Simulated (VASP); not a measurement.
# CdSe4 (P2/m) in VASP: single point with PBE

Aim: the single point of CdSe4 with PBE.

All numbers are computed with VASP 6.6.1; they aren't measurements. Logs are shortened: lines on timing, memory, paths and dates and some standing lists are left out, and cuts for length are marked.

### 1 The cell of the first run

The structure is monoclinic, space group P2/m (No. 10). The conventional cell has a = 6.384 Å, b = 3.542 Å, c = 7.703 Å, α = 90.00°, β = 93.56°, γ = 90.00°. Cd (site symmetry 2/m) has 6 Se at 2.66 to 3.65 Å and 2 Cd at 3.54 Å within 3.7 Å. Within 3.4 Å of Se (site symmetry m) lie 3 Se at 2.57 to 2.66 Å and 1 Cd at 2.66 Å. Within 3.4 Å of Se (site symmetry 2/m) lie 2 Se at 2.57 Å. Se (site symmetry 2/m) has 6 Se at 2.66 to 3.54 Å and 4 Cd at 3.65 Å within 3.7 Å.

The cell was generated, and may not be a known phase.

### 2 Single point, PBE

The input, INCAR:

```
SYSTEM = CdSe4
  ALGO = Normal
  EDIFF = 1E-6
  ENCUT = 500
  GGA = PE
  GGA_COMPAT = .False.
  ISIF = 2
  ISMEAR = 0
  LASPH = .True.
  LCHARG = .False.
  LREAL = .False.
  LWAVE = .False.
  NBANDS = 26
  NELM = 120
  PREC = Accurate
  SIGMA = 0.2
```

The input, KPOINTS:

```
k-points
0
Gamma
  3 4 3
  0 0 0
```

The input, POSCAR:

```
CdSe4
1.0
    6.3827300618      0.0000000000     -0.1380658193
    0.0000000000      3.5423809957      0.0000000000
   -0.3120148801      0.0000000000      7.6968984681
Cd Se
1 4
Direct
    0.5000000000      0.0000000000      0.5000000000
    0.8101845077      0.0000000000      0.2849634430
    0.1898154923      0.0000000000      0.7150365570
    0.0000000000      0.0000000000      0.0000000000
    0.0000000000      0.5000000000      0.5000000000
```

Potentials or basis: VASP PAW PBE potentials, release 64 (Cd, Se).

Run with:

```sh
$ cat potpaw_PBE.64/Cd/POTCAR potpaw_PBE.64/Se/POTCAR > POTCAR
$ mpirun -np 1 vasp_std > vasp.out
```

OUTCAR:

```text
SYSTEM = CdSe4
   EDIFF = 1E-6
   ENCUT = 500
   GGA = PE
   ISIF = 2
   ISMEAR = 0
   LASPH = .True.
   LREAL = .False.
   NELM = 120
   PREC = Accurate

 ion  position               nearest neighbor table
   1  0.500  0.000  0.500-   2 2.66   3 2.66
   2  0.810  0.000  0.285-   4 2.57   1 2.66   5 2.66   5 2.66
   3  0.190  0.000  0.715-   4 2.57   1 2.66   5 2.66   5 2.66
   4  0.000  0.000  0.000-   2 2.57   3 2.57
   5  0.000  0.500  0.500-   2 2.66   3 2.66   2 2.66   3 2.66

  LATTYP: Found a simple monoclinic cell.
 ALAT       =     6.3842231487
 B/A-ratio  =     0.5548648462
 C/A-ratio  =     1.2066025704
 COS(beta)  =    -0.0621033498

  Lattice vectors:

 A1 = (   6.3827300618,   0.0000000000,  -0.1380658193)
 A2 = (   0.0000000000,   3.5423809957,   0.0000000000)
 A3 = (  -0.3120148801,   0.0000000000,   7.6968984681)

Analysis of symmetry for initial positions (statically):
=====================================================================
 Subroutine PRICEL returns:
 Original cell was already a primitive cell.

 Routine SETGRP: Setting up the symmetry group for a
 simple monoclinic supercell.

 Subroutine GETGRP returns: Found  4 space group operations
 (whereof  4 operations were pure point group operations)
 out of a pool of  4 trial point group operations.

The static configuration has the point symmetry C_2h.

Analysis of symmetry for dynamics (positions and initial velocities):
=====================================================================
 Subroutine PRICEL returns:
 Original cell was already a primitive cell.

 Routine SETGRP: Setting up the symmetry group for a
 simple monoclinic supercell.

 Subroutine GETGRP returns: Found  4 space group operations
 (whereof  4 operations were pure point group operations)
 out of a pool of  4 trial point group operations.

The dynamic configuration has the point symmetry C_2h.

 Subroutine INISYM returns: Found  4 space group operations
 (whereof  4 operations are pure point group operations),
 and found     1 'primitive' translations

----------------------------------------------------------------------------------------

                                     Primitive cell

  volume of cell :     173.8747

  direct lattice vectors                    reciprocal lattice vectors
     6.382730062  0.000000000 -0.138065819     0.156810274  0.000000000  0.006356734
     0.000000000  3.542380996  0.000000000     0.000000000  0.282296004  0.000000000
    -0.312014880  0.000000000  7.696898468     0.002812839  0.000000000  0.130036488

  length of vectors
     6.384223149  3.542380996  7.703220061     0.156939065  0.282296004  0.130066907

  position of ions in fractional coordinates (direct lattice)
     0.500000000  0.000000000  0.500000000
     0.810184508  0.000000000  0.284963443
     0.189815492  0.000000000  0.715036557
     0.000000000  0.000000000  0.000000000
     0.000000000  0.500000000  0.500000000

  ion indices of the primitive-cell ions
   primitive index   ion index
                 1           1
                 2           2
                 3           3
                 4           4
                 5           5

----------------------------------------------------------------------------------------

 KPOINTS: k-points

Automatic generation of k-mesh.
 Grid dimensions read from file:
 generate k-points for:    3    4    3

 Generating k-lattice:

  Cartesian coordinates                     Fractional coordinates (reciprocal lattice)
     0.052270091  0.000000000  0.002118911     0.333333333  0.000000000 -0.000000000
     0.000000000  0.070574001  0.000000000     0.000000000  0.250000000  0.000000000
     0.000937613  0.000000000  0.043345496     0.000000000  0.000000000  0.333333333

  Length of vectors
     0.052313022  0.070574001  0.043355636

  Shift w.r.t. Gamma in fractional coordinates (k-lattice)
     0.000000000  0.000000000  0.000000000

 Subroutine IBZKPT returns following result:
 ===========================================

 Found     15 irreducible k-points:

 Following reciprocal coordinates:
            Coordinates               Weight
  0.000000  0.000000  0.000000      1.000000
  0.333333  0.000000  0.000000      2.000000
  0.000000  0.250000  0.000000      2.000000
  0.333333  0.250000  0.000000      4.000000
  0.000000  0.500000  0.000000      1.000000
  0.333333  0.500000  0.000000      2.000000
  0.000000  0.000000  0.333333      2.000000
  0.333333  0.000000  0.333333      2.000000
 -0.333333  0.000000  0.333333      2.000000
  0.000000  0.250000  0.333333      4.000000
  0.333333  0.250000  0.333333      4.000000
 -0.333333  0.250000  0.333333      4.000000
  0.000000  0.500000  0.333333      2.000000
  0.333333  0.500000  0.333333      2.000000
 -0.333333  0.500000  0.333333      2.000000
   k-points           NKPTS =     15   k-points in BZ     NKDIM =     15   number of bands    NBANDS=     26
   number of dos      NEDOS =    301   number of ions     NIONS =      5
   total plane-waves  NPLWV =  75264
   dimension x,y,z NGX =    48 NGY =   28 NGZ =   56
   dimension x,y,z NGXF=    96 NGYF=   56 NGZF=  112
   ions per type =               1   4
   NGX,Y,Z   is equivalent  to a cutoff of  12.50, 13.14, 12.09 a.u.
   NGXF,Y,Z  is equivalent  to a cutoff of  25.00, 26.28, 24.17 a.u.
 SYSTEM =  CdSe4
   PREC   = accura    normal or accurate (medium, high low for compatibility)
   ISTART =      0    job   : 0-new  1-cont  2-samecut
   ICHARG =      2    charge: 1-file 2-atom 10-const
   ISPIN  =      1    spin polarized calculation?
   LNONCOLLINEAR =      F non collinear calculations
   LSORBIT =      F    spin-orbit coupling
   LASPH  =      T    aspherical Exc in radial PAW
   ENCUT  =  500.0 eV  36.75 Ry    6.06 a.u.  11.64  6.46 14.04*2*pi/ulx,y,z
   NELM   =    120;   NELMIN=  2; NELMDL= -5     # of ELM steps
   EDIFF  = 0.1E-05   stopping-criterion for ELM
   LREAL  =      F    real-space projection
   EDIFFG = 0.1E-04   stopping-criterion for IOM
   NSW    =      0    number of steps for IOM
   IBRION =     -1    ionic relax: 0-MD 1-quasi-New 2-CG
   NFREE  =      0    steps in history (QN), initial steepest desc. (CG)
   ISIF   =      2    stress and relaxation
   ISYM   =      2    0-nonsym 1-usesym 2-fastsym
   POTIM  = 0.5000    time-step for ionic-motion
   TEBEG  =    0.0;   TEEND  =   0.0 temperature during run
   PSTRESS=    0.0 pullay stress
   NELECT =      36.0000    total number of electrons
   NUPDOWN=      -1.0000    fix difference up-down
   EMIN   =  10.00;   EMAX   =-10.00  energy-range for DOS
   EFERMI =   0.00;   METHOD = LEGACY
   ISMEAR =     0;   SIGMA  =   0.20  broadening in eV -4-tet -1-fermi 0-gaus
   EFERMI_NEDOS =   21; number of points for ismear=-14 and -15
   IALGO  =     38    algorithm
   IMIX   =      4    mixing-type and parameters
     AMIX     =   0.40;   BMIX     =  1.00
     AMIX_MAG =   1.60;   BMIX_MAG =  1.00
  volume/ion in A,a.u.               =      34.77       234.67
  Fermi-wavevector in a.u.,A,eV,Ry     =   0.968494  1.830188 12.761995  0.937980
  Thomas-Fermi vector in A             =   2.098468
   LORBIT       =      0    0 simple, 1 ext, 2 COOP (PROOUT), +10 PAW based schemes
   GGA     = PE    functional components
   LHFCALC =     F    Hartree Fock is set to
   AEXX    =    0.0000 exact exchange contribution
   IVDW    =     0    specifies the selected vdW correction
   LEPSILON=     F    determine dielectric tensor
   LRPA    =     F    only Hartree local field effects (RPA)
 non-spin polarized calculation
 Gauss-broadening in eV      SIGMA  =   0.20
  energy-cutoff  :      500.00
  volume of cell :      173.87
 maximum number of plane-waves:      4438
 NGX is ok and might be reduce to    48

 number of electron      35.9999999 magnetization

 Free energy of the ion-electron system (eV)
  ---------------------------------------------------
  ext. energy  EPLUGINS =         0.00000000
  ---------------------------------------------------
  free energy    TOTEN  =       -13.80488952 eV

  energy without entropy =      -13.75376512  energy(sigma->0) =      -13.77932732

 E-fermi :   0.7081     XC(G=0):  -7.6583

 val. band max:        0.6804972654   @ k =  -0.3333   0.0000   0.3333
 cond. band min:       0.7748801451   @ k =   0.0000   0.0000   0.3333
 fundamental gap:      0.0943828798
 Fermi energy:         0.7081322536

 k-point     1 :       0.0000    0.0000    0.0000
  band No.  band energies     occupation
      1     -14.4944      2.00000
      2     -12.7474      2.00000
      3     -11.9103      2.00000
      4      -9.9249      2.00000
      5      -8.0030      2.00000
      6      -7.8314      2.00000
[... 18 lines left out ...]
     25       6.2363      0.00000
     26       7.7720      0.00000

 k-point     2 :       0.3333    0.0000    0.0000
  band No.  band energies     occupation
      1     -14.4576      2.00000
      2     -12.8377      2.00000
      3     -11.9056      2.00000
      4      -9.7456      2.00000
      5      -8.0517      2.00000
      6      -7.8777      2.00000
[... 18 lines left out ...]
     25       6.2474      0.00000
     26       6.8887      0.00000

 k-point     3 :       0.0000    0.2500    0.0000
  band No.  band energies     occupation
      1     -13.9657      2.00000
      2     -12.4374      2.00000
      3     -11.8225      2.00000
      4     -10.1885      2.00000
      5      -7.8739      2.00000
      6      -7.8494      2.00000
[... 311 lines left out ...]
 k-point    14 :       0.3333    0.5000    0.3333
  band No.  band energies     occupation
      1     -12.7983      2.00000
      2     -12.2838      2.00000
      3     -12.2588      2.00000
      4     -10.4384      2.00000
      5      -7.9285      2.00000
      6      -7.8621      2.00000
[... 18 lines left out ...]
     25       6.0418      0.00000
     26       7.2216      0.00000

 k-point    15 :      -0.3333    0.5000    0.3333
  band No.  band energies     occupation
      1     -12.7338      2.00000
      2     -12.3928      2.00000
      3     -12.2588      2.00000
      4     -10.3310      2.00000
      5      -7.9285      2.00000
      6      -7.8772      2.00000
[... 18 lines left out ...]
     25       6.1590      0.00000
     26       7.1298      0.00000

------------------------ aborting loop because EDIFF is reached ----------------------------------------

  FORCE on cell =-STRESS in cart. coord.  units (eV):
  Direction    XX          YY          ZZ          XY          YZ          ZX
  --------------------------------------------------------------------------------------
  -------------------------------------------------------------------------------------
  Total        0.0804344      0.0172867     -0.2401521      0.0000000      0.0000000     -0.0006858
  in kB        0.7411663      0.1592887     -2.2128931      0.0000000      0.0000000     -0.0063190
  external PRESSURE =      -0.4374794 kB  Pullay stress =       0.0000000 kB

 VOLUME and BASIS-vectors are now :
 -----------------------------------------------------------------------------
  energy-cutoff  :      500.00
  volume of cell :      173.87
      direct lattice vectors                 reciprocal lattice vectors
     6.382730062  0.000000000 -0.138065819     0.156810274  0.000000000  0.006356734
     0.000000000  3.542380996  0.000000000     0.000000000  0.282296004  0.000000000
    -0.312014880  0.000000000  7.696898468     0.002812839  0.000000000  0.130036488

 POSITION                                       TOTAL-FORCE (eV/Angst)
 -----------------------------------------------------------------------------------
      3.03536      0.00000      3.77942        -0.000000     -0.000000     -0.000000
      5.08228      0.00000      2.08148         0.055213     -0.000000      0.025247
      0.98844      0.00000      5.47736        -0.055213      0.000000     -0.025247
      0.00000      0.00000      0.00000         0.000000     -0.000000     -0.000000
     -0.15601      1.77119      3.84845        -0.000000     -0.000000      0.000000
 -----------------------------------------------------------------------------------
    total drift:                                0.000000     -0.000000     -0.000000

  FREE ENERGIE OF THE ION-ELECTRON SYSTEM (eV)
  ---------------------------------------------------
  free  energy   TOTEN  =       -13.8048895173 eV

  energy  without entropy=      -13.7537651188  energy(sigma->0) =      -13.77932732
```

Run time: 90 s. Hardware: 1 thread of Intel Xeon 8481C, shared host; peak memory 0.29 GiB.

Results:

| Item | Value |
| --- | --- |
| Free energy | -13.8049 eV |
| Pressure | 0.0 GPa |
| Largest force | 0.061 eV/Å |
| Band gap on the k mesh | zero (bands 18 and 19 overlap by 1.04 eV) |

Forces in eV/Å, atoms in the order of the input:
```
Cd   0.000  0.000  0.000
Se   0.055  0.000  0.025
Se  -0.055  0.000 -0.025
Se   0.000  0.000  0.000
Se   0.000  0.000  0.000
```

Stress tensor (GPa, compression positive):
```
 0.07  0.00  0.00
 0.00  0.02  0.00
 0.00  0.00 -0.22
```

Caveat: the k points lie up to 0.44 Å⁻¹ apart, too coarse for converged energies and pressures of a metal.

The gap in the log of VASP goes by the Fermi energy; the results here count the filled bands.